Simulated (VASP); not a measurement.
# CdC2 (Immm) in VASP: single point with PBE

Aim: the single point of CdC2 with PBE.

Everything below comes from runs of VASP 6.6.1. Logs are shortened: lines on timing, memory, paths and dates and some standing lists are left out, and cuts for length are marked.

## Step 1: The cell of the first run

Symmetry: Immm, No. 71, orthorhombic system. Conventional cell: a = 3.462 Å, b = 4.645 Å, c = 5.171 Å, α = 90.00°, β = 90.00°, γ = 90.00°. Cd (site symmetry mmm) has 8 C at 2.42 to 2.66 Å within 3.2 Å. C (site symmetry m2m) has 1 C at 1.26 Å within 1.7 Å.

## Step 2: Single point, PBE (13.86 Å³/atom)

The input, INCAR:

```
SYSTEM = CdC2
  PREC = Accurate
  ENCUT = 700
  EDIFF = 1E-6
  ISMEAR = 0
  SIGMA = 0.01
  LREAL = .FALSE.
  LASPH = .TRUE.
  NELM = 120
  ALGO = Normal
  ISIF = 2
  LWAVE = .FALSE.
  LCHARG = .FALSE.
  GGA = PE
  NBANDS = 21
  GGA_COMPAT = .FALSE.
```

The input, KPOINTS:

```
Automatic mesh
0
G
  10 10 10
  0 0 0
```

The input, POSCAR:

```
CdC2
1.0
   -1.7309696973      2.3224878208      2.5857346574
    1.7309696973     -2.3224878208      2.5857346574
    1.7309696973      2.3224878208     -2.5857346574
Cd C
1 2
Direct
    0.0000000000      0.0000000000      0.0000000000
    0.3643482566      0.5000000000      0.8643482566
    0.6356517434      0.5000000000      0.1356517434
```

Potentials or basis: VASP PAW PBE potentials, release 64 (Cd_sv_GW, C).

Started as:

```
$ cat potpaw_PBE.64/Cd_sv_GW/POTCAR potpaw_PBE.64/C/POTCAR > POTCAR
$ mpirun -np 1 vasp_std > vasp.out
```

OUTCAR:

```text
SYSTEM = CdC2
   PREC = Accurate
   ENCUT = 700
   EDIFF = 1E-6
   ISMEAR = 0
   LREAL = .FALSE.
   LASPH = .TRUE.
   NELM = 120
   ISIF = 2
   GGA = PE

 ion  position               nearest neighbor table
   1  0.000  0.000  0.000-
   2  0.364  0.500  0.864-   3 1.26
   3  0.636  0.500  0.136-   2 1.26

  LATTYP: Found a body centered orthorhombic cell.
 ALAT       =     3.4619393946
 B/A-ratio  =     1.3417264464
 C/A-ratio  =     1.4938070039

  Lattice vectors:

 A1 = (  -1.7309696973,   2.3224878208,   2.5857346574)
 A2 = (   1.7309696973,  -2.3224878208,   2.5857346574)
 A3 = (   1.7309696973,   2.3224878208,  -2.5857346574)

Analysis of symmetry for initial positions (statically):
=====================================================================
 Subroutine PRICEL returns:
 Original cell was already a primitive cell.

 Routine SETGRP: Setting up the symmetry group for a
 body centered orthorhombic supercell.

 Subroutine GETGRP returns: Found  8 space group operations
 (whereof  8 operations were pure point group operations)
 out of a pool of  8 trial point group operations.

The static configuration has the point symmetry D_2h.

Analysis of symmetry for dynamics (positions and initial velocities):
=====================================================================
 Subroutine PRICEL returns:
 Original cell was already a primitive cell.

 Routine SETGRP: Setting up the symmetry group for a
 body centered orthorhombic supercell.

 Subroutine GETGRP returns: Found  8 space group operations
 (whereof  8 operations were pure point group operations)
 out of a pool of  8 trial point group operations.

The dynamic configuration has the point symmetry D_2h.

 Subroutine INISYM returns: Found  8 space group operations
 (whereof  8 operations are pure point group operations),
 and found     1 'primitive' translations

----------------------------------------------------------------------------------------

                                     Primitive cell

  volume of cell :      41.5802

  direct lattice vectors                    reciprocal lattice vectors
    -1.730969697  2.322487821  2.585734657     0.000000000  0.215286382  0.193368642
     1.730969697 -2.322487821  2.585734657     0.288855432  0.000000000  0.193368642
     1.730969697  2.322487821 -2.585734657     0.288855432  0.215286382  0.000000000

  length of vectors
     3.882812059  3.882812059  3.882812059     0.289378054  0.347604506  0.360257806

  position of ions in fractional coordinates (direct lattice)
     0.000000000  0.000000000  0.000000000
     0.364348257  0.500000000  0.864348257
     0.635651743  0.500000000  0.135651743

  ion indices of the primitive-cell ions
   primitive index   ion index
                 1           1
                 2           2
                 3           3

----------------------------------------------------------------------------------------

 KPOINTS: Automatic mesh

Automatic generation of k-mesh.
 Grid dimensions read from file:
 generate k-points for:   10   10   10

 Generating k-lattice:

  Cartesian coordinates                     Fractional coordinates (reciprocal lattice)
     0.000000000  0.021528638  0.019336864     0.100000000 -0.000000000  0.000000000
     0.028885543  0.000000000  0.019336864     0.000000000  0.100000000 -0.000000000
     0.028885543  0.021528638  0.000000000     0.000000000 -0.000000000  0.100000000

  Length of vectors
     0.028937805  0.034760451  0.036025781

  Shift w.r.t. Gamma in fractional coordinates (k-lattice)
     0.000000000  0.000000000  0.000000000

 Subroutine IBZKPT returns following result:
 ===========================================

 Found    171 irreducible k-points:

 Following reciprocal coordinates:
            Coordinates               Weight
  0.000000  0.000000  0.000000      1.000000
  0.100000 -0.000000  0.000000      4.000000
  0.200000 -0.000000  0.000000      4.000000
  0.300000 -0.000000  0.000000      4.000000
  0.400000  0.000000  0.000000      4.000000
  0.500000 -0.000000  0.000000      2.000000
[... 16 lines left out ...]
 -0.400000  0.200000  0.000000      8.000000
 -0.300000  0.200000 -0.000000      8.000000
 [... further k-points ...]
   k-points           NKPTS =    171   k-points in BZ     NKDIM =    171   number of bands    NBANDS=     21
   number of dos      NEDOS =    301   number of ions     NIONS =      3
   total plane-waves  NPLWV =  46656
   dimension x,y,z NGX =    36 NGY =   36 NGZ =   36
   dimension x,y,z NGXF=    72 NGYF=   72 NGZF=   72
   ions per type =               1   2
   NGX,Y,Z   is equivalent  to a cutoff of  15.41, 15.41, 15.41 a.u.
   NGXF,Y,Z  is equivalent  to a cutoff of  30.83, 30.83, 30.83 a.u.
 SYSTEM =  CdC2
   PREC   = accura    normal or accurate (medium, high low for compatibility)
   ISTART =      0    job   : 0-new  1-cont  2-samecut
   ICHARG =      2    charge: 1-file 2-atom 10-const
   ISPIN  =      1    spin polarized calculation?
   LNONCOLLINEAR =      F non collinear calculations
   LSORBIT =      F    spin-orbit coupling
   LASPH  =      T    aspherical Exc in radial PAW
   ENCUT  =  700.0 eV  51.45 Ry    7.17 a.u.   8.38  8.38  8.38*2*pi/ulx,y,z
   NELM   =    120;   NELMIN=  2; NELMDL= -5     # of ELM steps
   EDIFF  = 0.1E-05   stopping-criterion for ELM
   LREAL  =      F    real-space projection
   EDIFFG = 0.1E-04   stopping-criterion for IOM
   NSW    =      0    number of steps for IOM
   IBRION =     -1    ionic relax: 0-MD 1-quasi-New 2-CG
   NFREE  =      0    steps in history (QN), initial steepest desc. (CG)
   ISIF   =      2    stress and relaxation
   ISYM   =      2    0-nonsym 1-usesym 2-fastsym
   POTIM  = 0.5000    time-step for ionic-motion
   TEBEG  =    0.0;   TEEND  =   0.0 temperature during run
   PSTRESS=    0.0 pullay stress
   NELECT =      28.0000    total number of electrons
   NUPDOWN=      -1.0000    fix difference up-down
   EMIN   =  10.00;   EMAX   =-10.00  energy-range for DOS
   EFERMI =   0.00;   METHOD = LEGACY
   ISMEAR =     0;   SIGMA  =   0.01  broadening in eV -4-tet -1-fermi 0-gaus
   EFERMI_NEDOS =   21; number of points for ismear=-14 and -15
   IALGO  =     38    algorithm
   IMIX   =      4    mixing-type and parameters
     AMIX     =   0.40;   BMIX     =  1.00
     AMIX_MAG =   1.60;   BMIX_MAG =  1.00
  volume/ion in A,a.u.               =      13.86        93.53
  Fermi-wavevector in a.u.,A,eV,Ry     =   1.434934  2.711632 28.014875  2.059035
  Thomas-Fermi vector in A             =   2.554288
   LORBIT       =      0    0 simple, 1 ext, 2 COOP (PROOUT), +10 PAW based schemes
   GGA     = PE    functional components
   LHFCALC =     F    Hartree Fock is set to
   AEXX    =    0.0000 exact exchange contribution
   IVDW    =     0    specifies the selected vdW correction
   LEPSILON=     F    determine dielectric tensor
   LRPA    =     F    only Hartree local field effects (RPA)
 non-spin polarized calculation
 Gauss-broadening in eV      SIGMA  =   0.01
  energy-cutoff  :      700.00
  volume of cell :       41.58
 maximum number of plane-waves:      1774
 NGX is ok and might be reduce to    36
   NGX = 17   NGY = 17   NGZ = 17

 number of electron      27.9999998 magnetization

 Free energy of the ion-electron system (eV)
  ---------------------------------------------------
  ext. energy  EPLUGINS =         0.00000000
  ---------------------------------------------------
  free energy    TOTEN  =       -15.81294645 eV

  energy without entropy =      -15.81294645  energy(sigma->0) =      -15.81294645

 E-fermi :   3.5932     XC(G=0): -10.6987

 val. band max:        3.5422660241   @ k =   0.3000   0.3000   0.2000
 cond. band min:       4.5289614139   @ k =  -0.4000   0.4000   0.1000
 fundamental gap:      0.9866953898
 Fermi energy:         3.5932468984

 k-point     1 :       0.0000    0.0000    0.0000
  band No.  band energies     occupation
      1     -97.8075      2.00000
      2     -58.9014      2.00000
      3     -58.8817      2.00000
      4     -58.8303      2.00000
      5     -10.3580      2.00000
      6      -4.1623      2.00000
[... 13 lines left out ...]
     20      15.7065      0.00000
     21      15.8787      0.00000

 k-point     2 :       0.1000   -0.0000    0.0000
  band No.  band energies     occupation
      1     -97.8075      2.00000
      2     -58.9014      2.00000
      3     -58.8817      2.00000
      4     -58.8303      2.00000
      5     -10.3109      2.00000
      6      -4.2070      2.00000
[... 13 lines left out ...]
     20      15.7283      0.00000
     21      16.5824      0.00000

 k-point     3 :       0.2000   -0.0000    0.0000
  band No.  band energies     occupation
      1     -97.8075      2.00000
      2     -58.9016      2.00000
      3     -58.8819      2.00000
      4     -58.8303      2.00000
      5     -10.1820      2.00000
      6      -4.3378      2.00000
[... 13 lines left out ...]
     20      15.9262      0.00000
     21      16.7883      0.00000

 k-point     4 :       0.3000   -0.0000    0.0000
  band No.  band energies     occupation
      1     -97.8075      2.00000
      2     -58.9018      2.00000
      3     -58.8820      2.00000
      4     -58.8304      2.00000
      5     -10.0097      2.00000
      6      -4.5141      2.00000
[... 13 lines left out ...]
     20      16.3301      0.00000
     21      16.5969      0.00000

 k-point     5 :       0.4000    0.0000    0.0000
  band No.  band energies     occupation
      1     -97.8075      2.00000
      2     -58.9020      2.00000
      3     -58.8821      2.00000
      4     -58.8305      2.00000
      5      -9.8574      2.00000
      6      -4.6739      2.00000
[... 13 lines left out ...]
     20      16.4353      0.00000
     21      16.7778      0.00000
[... 382 lines left out ...]
     20      15.2319      0.00000
     21      17.1865      0.00000

 k-point    22 :       0.5000    0.2000    0.0000
  band No.  band energies     occupation
      1     -97.8074      2.00000
      2     -58.9019      2.00000
      3     -58.8821      2.00000
      4     -58.8321      2.00000
      5      -9.7789      2.00000
      6      -4.3957      2.00000
[... 13 lines left out ...]
     20      15.1091      0.00000
     21      16.7815      0.00000

 k-point    23 :      -0.4000    0.2000    0.0000
  band No.  band energies     occupation
      1     -97.8074      2.00000
      2     -58.9018      2.00000
      3     -58.8820      2.00000
      4     -58.8321      2.00000
      5      -9.8921      2.00000
      6      -4.3540      2.00000
[... 13 lines left out ...]
     20      14.8995      0.00000
     21      16.1846      0.00000

 k-point    24 :      -0.3000    0.2000   -0.0000
  band No.  band energies     occupation
      1     -97.8074      2.00000
      2     -58.9016      2.00000
      3     -58.8818      2.00000
      4     -58.8320      2.00000
      5     -10.0200      2.00000
      6      -4.3136      2.00000
[... 13 lines left out ...]
     20      14.8544      0.00000
     21      15.3234      0.00000

 [... further k-points ...]
[... 5 lines left out ...]
  --------------------------------------------------------------------------------------
  -------------------------------------------------------------------------------------
  Total        0.3663408      0.4788366      0.3814309      0.0000000      0.0000000      0.0000000
  in kB       14.1159150     18.4506247     14.6973691      0.0000000      0.0000000      0.0000000
  external PRESSURE =      15.7546363 kB  Pullay stress =       0.0000000 kB

 VOLUME and BASIS-vectors are now :
 -----------------------------------------------------------------------------
  energy-cutoff  :      700.00
  volume of cell :       41.58
      direct lattice vectors                 reciprocal lattice vectors
    -1.730969697  2.322487821  2.585734657     0.000000000  0.215286382  0.193368642
     1.730969697 -2.322487821  2.585734657     0.288855432  0.000000000  0.193368642
     1.730969697  2.322487821 -2.585734657     0.288855432  0.215286382  0.000000000

 POSITION                                       TOTAL-FORCE (eV/Angst)
 -----------------------------------------------------------------------------------
      0.00000      0.00000      0.00000         0.000000      0.000000     -0.000000
      1.73097      1.69239      0.00000        -0.000000     -0.101787      0.000000
      0.00000      0.63010      2.58573         0.000000      0.101787     -0.000000
 -----------------------------------------------------------------------------------
    total drift:                               -0.000000     -0.000000     -0.000000

  FREE ENERGIE OF THE ION-ELECTRON SYSTEM (eV)
  ---------------------------------------------------
  free  energy   TOTEN  =       -15.8129464481 eV

  energy  without entropy=      -15.8129464481  energy(sigma->0) =      -15.81294645
```

It took 3.9 min on 1 thread of Intel Xeon Platinum 8259CL at 2.50GHz (Skylake/Cascade Lake), shared host; peak memory 0.41 GiB.

Results:

```yaml
Free_energy: -15.8129 eV
Pressure: 1.6 GPa
Largest_force: 0.102 eV/Å
Band_gap_on_the_k_mesh: 0.99 eV (least direct gap 1.70 eV)
```

Forces on the atoms (eV/Å):
```
Cd   0.000  0.000  0.000
C    0.000 -0.102  0.000
C    0.000  0.102  0.000
```

Stress tensor (GPa, compression positive):
```
1.41 0.00 0.00
0.00 1.85 0.00
0.00 0.00 1.47
```
